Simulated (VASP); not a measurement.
Set up this calculation in VASP 6.6.1, as the native input.

| Item | Value |
| --- | --- |
| Task | single point |
| Functional | r2SCAN |
| Potentials or basis | VASP PAW PBE potentials, release 64 (Ti_sv, Sn_d, O) |
| Cutoff | 770 eV |
| k mesh | 1 × 1 × 1, shifted |
| Occupations | fermi-dirac, width 0.05 eV |
| Spin | no spin polarisation |
| Dipole correction | no |
| Further INCAR settings | LREAL = Auto; ALGO = Normal; EDIFF = 1e-06; NBANDS = 333; ISYM = -1 |

Crystal: Ti7SnO16.

```
Ti Sn O
1.0
     9.24262    0.00000    0.00000
     0.00000    9.24768    0.00000
     0.00000    0.00000    8.92479
Ti Sn O
21 3 48
Direct
  0.00442 0.99623 0.00531
  0.99823 0.99584 0.33570
  0.99806 0.01506 0.66985
  0.99877 0.50247 0.99834
  0.99643 0.49824 0.33918
  0.00166 0.50244 0.66924
  0.49106 0.00321 0.00714
  0.50610 0.01299 0.32919
  0.51040 0.49390 0.99557
  0.50259 0.49722 0.33218
  0.48825 0.49760 0.65986
  0.24112 0.25888 0.16861
  0.24634 0.24935 0.49686
  0.25028 0.25262 0.83923
  0.25964 0.74054 0.17340
  0.24354 0.75789 0.49078
  0.75523 0.24608 0.16529
  0.75443 0.25838 0.50379
  0.74892 0.25062 0.83767
  0.74614 0.74917 0.50715
  0.74740 0.75651 0.82671
  0.50117 0.00145 0.66523
  0.24722 0.74781 0.83353
  0.75000 0.74937 0.16639
  0.15055 0.15534 0.99958
  0.15118 0.15426 0.33211
  0.15196 0.15377 0.66551
  0.14831 0.64824 0.00980
  0.15226 0.65103 0.33214
  0.14654 0.64925 0.65598
  0.65270 0.15448 0.99925
  0.65284 0.15485 0.33256
  0.65768 0.15654 0.66554
  0.65112 0.64603 0.99109
  0.64875 0.64712 0.34065
  0.65221 0.65344 0.66658
  0.34562 0.34783 0.99996
  0.34441 0.34910 0.33212
  0.34733 0.34483 0.66591
  0.34820 0.85071 0.00894
  0.34528 0.84669 0.33250
  0.34717 0.84469 0.65695
  0.84761 0.34654 0.00062
  0.84770 0.34700 0.33195
  0.84664 0.34985 0.66544
  0.85214 0.85008 0.99141
  0.85303 0.84928 0.34106
  0.84450 0.84901 0.66541
  0.09585 0.40074 0.16682
  0.09590 0.40133 0.49886
  0.09749 0.40370 0.83170
  0.09552 0.90457 0.16613
  0.09753 0.90465 0.49951
  0.09363 0.90861 0.83130
  0.59732 0.40139 0.16668
  0.59663 0.40059 0.49933
  0.59779 0.39988 0.83172
  0.59472 0.90808 0.16658
  0.60118 0.89997 0.48769
  0.59869 0.89887 0.84274
  0.40223 0.10015 0.16724
  0.39860 0.10232 0.48980
  0.39716 0.09968 0.84095
  0.40474 0.59742 0.16603
  0.40098 0.59364 0.50008
  0.40408 0.59030 0.83199
  0.90004 0.09676 0.16646
  0.90304 0.10048 0.49914
  0.90241 0.10163 0.83114
  0.90470 0.59118 0.16731
  0.90090 0.59539 0.49711
  0.90488 0.59707 0.83351
```

The input as run:

POSCAR

```
Ti7SnO16
1.0
    9.2426230000      0.0000000000      0.0000000000
    0.0000000000      9.2476820000      0.0000000000
    0.0000000000      0.0000000000      8.9247900000
Ti Sn O
21 3 48
Direct
    0.0044230000      0.9962280000      0.0053140000
    0.9982270000      0.9958430000      0.3356960000
    0.9980580000      0.0150630000      0.6698540000
    0.9987740000      0.5024690000      0.9983390000
    0.9964270000      0.4982410000      0.3391760000
    0.0016590000      0.5024360000      0.6692380000
    0.4910560000      0.0032070000      0.0071370000
    0.5061010000      0.0129880000      0.3291900000
    0.5104020000      0.4939010000      0.9955690000
    0.5025910000      0.4972170000      0.3321790000
    0.4882460000      0.4975960000      0.6598610000
    0.2411230000      0.2588850000      0.1686140000
    0.2463400000      0.2493520000      0.4968570000
    0.2502790000      0.2526220000      0.8392280000
    0.2596390000      0.7405420000      0.1733990000
    0.2435390000      0.7578920000      0.4907800000
    0.7552270000      0.2460810000      0.1652910000
    0.7544340000      0.2583850000      0.5037900000
    0.7489160000      0.2506250000      0.8376730000
    0.7461380000      0.7491660000      0.5071500000
    0.7473950000      0.7565110000      0.8267080000
    0.5011740000      0.0014550000      0.6652340000
    0.2472190000      0.7478050000      0.8335310000
    0.7500000000      0.7493670000      0.1663860000
    0.1505510000      0.1553350000      0.9995830000
    0.1511840000      0.1542640000      0.3321140000
    0.1519620000      0.1537720000      0.6655090000
    0.1483130000      0.6482420000      0.0097980000
    0.1522580000      0.6510340000      0.3321390000
    0.1465420000      0.6492480000      0.6559830000
    0.6526990000      0.1544780000      0.9992500000
    0.6528410000      0.1548510000      0.3325570000
    0.6576840000      0.1565350000      0.6655430000
    0.6511220000      0.6460310000      0.9910910000
    0.6487490000      0.6471160000      0.3406500000
    0.6522110000      0.6534400000      0.6665830000
    0.3456210000      0.3478280000      0.9999620000
    0.3444130000      0.3491050000      0.3321190000
    0.3473270000      0.3448280000      0.6659120000
    0.3481960000      0.8507050000      0.0089380000
    0.3452820000      0.8466950000      0.3325020000
    0.3471730000      0.8446900000      0.6569540000
    0.8476070000      0.3465370000      0.0006220000
    0.8477020000      0.3470020000      0.3319540000
    0.8466370000      0.3498490000      0.6654420000
    0.8521380000      0.8500760000      0.9914080000
    0.8530260000      0.8492760000      0.3410560000
    0.8444970000      0.8490090000      0.6654120000
    0.0958550000      0.4007430000      0.1668210000
    0.0958990000      0.4013270000      0.4988580000
    0.0974950000      0.4037020000      0.8316980000
    0.0955220000      0.9045670000      0.1661320000
    0.0975300000      0.9046480000      0.4995060000
    0.0936260000      0.9086080000      0.8313030000
    0.5973220000      0.4013860000      0.1666820000
    0.5966300000      0.4005920000      0.4993340000
    0.5977920000      0.3998770000      0.8317170000
    0.5947160000      0.9080820000      0.1665820000
    0.6011800000      0.8999710000      0.4876860000
    0.5986950000      0.8988670000      0.8427410000
    0.4022310000      0.1001470000      0.1672440000
    0.3985970000      0.1023170000      0.4897980000
    0.3971560000      0.0996780000      0.8409470000
    0.4047390000      0.5974180000      0.1660250000
    0.4009760000      0.5936410000      0.5000760000
    0.4040800000      0.5903040000      0.8319890000
    0.9000360000      0.0967620000      0.1664640000
    0.9030440000      0.1004760000      0.4991430000
    0.9024150000      0.1016260000      0.8311360000
    0.9047050000      0.5911760000      0.1673130000
    0.9009020000      0.5953910000      0.4971090000
    0.9048800000      0.5970730000      0.8335090000
```

INCAR.step1

```
SYSTEM = Ti7SnO16
PREC = Accurate ; ENCUT = 770
ISMEAR = -1 ; SIGMA = 0.05
LREAL = Auto ; LASPH = .TRUE.
NELM = 120 ; NBANDS = 333
ISYM = -1 ; GGA = PE
ALGO = Normal ; EDIFF = 1E-5
LWAVE = .TRUE. ; LCHARG = .FALSE.
GGA_COMPAT = .FALSE. ; KPAR = 1
```

INCAR.step2

```
SYSTEM = Ti7SnO16
PREC = Accurate ; ENCUT = 770
EDIFF = 1E-6 ; ISMEAR = -1
SIGMA = 0.05 ; LREAL = Auto
LASPH = .TRUE. ; NELM = 120
ALGO = Normal ; ISIF = 2
LWAVE = .FALSE. ; LCHARG = .FALSE.
METAGGA = R2SCAN ; LMIXTAU = .TRUE.
NBANDS = 333 ; ISYM = -1
ISTART = 1 ; GGA_COMPAT = .FALSE.
KPAR = 1
```

KPOINTS

```
explicit points
1
Reciprocal
  0.25000000   0.25000000   0.25000000 1
```

Potentials or basis: VASP PAW PBE potentials, release 64 (Ti_sv, Sn_d, O).

Run with:

```bash
$ cat potpaw_PBE.64/Ti_sv/POTCAR potpaw_PBE.64/Sn_d/POTCAR potpaw_PBE.64/O/POTCAR > POTCAR
$ cp INCAR.step1 INCAR
$ mpirun -np 4 vasp_std > vasp.out
$ cp INCAR.step2 INCAR
$ mpirun -np 4 vasp_std > vasp.out
```

Results of the run:

```
Pressure               : 2.6 GPa
Largest force          : 0.227 eV/Å
Band gap on the k mesh : 2.71 eV
```

Caveat: the PAW data sets were made with another functional, which shifts forces and pressure a little; spin-orbit coupling is left out, which moves the levels of the heavy elements; a shifted mesh leaves out Γ, where band edges can lie.

Run time: 43 min on 4 MPI ranks on Intel(R) Xeon(R) Platinum 8259CL CPU @ 2.50GHz (Skylake/Cascade Lake), on a shared host, peak memory 0.58 GiB a rank.
